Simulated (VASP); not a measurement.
La, 2 atoms in the cell. The structure is hexagonal, space group P6_3/mmc (No. 194). The conventional cell has a = 3.790 Å, b = 3.790 Å, c = 6.165 Å, α = 90.00°, β = 90.00°, γ = 120.00°. Within 5.0 Å of La (site symmetry -6m2) lie 12 La at 3.78 to 3.79 Å. 

- Program: VASP 6.6.1
- Task: single point
- Functional: PBE
- Potentials or basis: VASP PAW PBE potentials, release 64 (La)
- Cutoff: 500 eV
- k mesh: 6 × 6 × 4
- Occupations: fermi-dirac, width 0.05 eV
- Spin: no spin polarisation
- Dipole correction: no
- Further INCAR settings: ALGO = Normal; EDIFF = 1e-06; NBANDS = 18

Potentials or basis: VASP PAW PBE potentials, release 64 (La).

Command:

```sh
$ cat potpaw_PBE.64/La/POTCAR > POTCAR
$ mpirun -np 1 vasp_std > vasp.out
```

Hardware: 1 thread of Intel Xeon 8259CL (shared host).

Estimate the wall time of this run.

It took 81 s on 1 thread of Intel Xeon 8259CL, on a shared host, peak memory 0.2 GiB. Counts: scf iterations 16, k points 21.
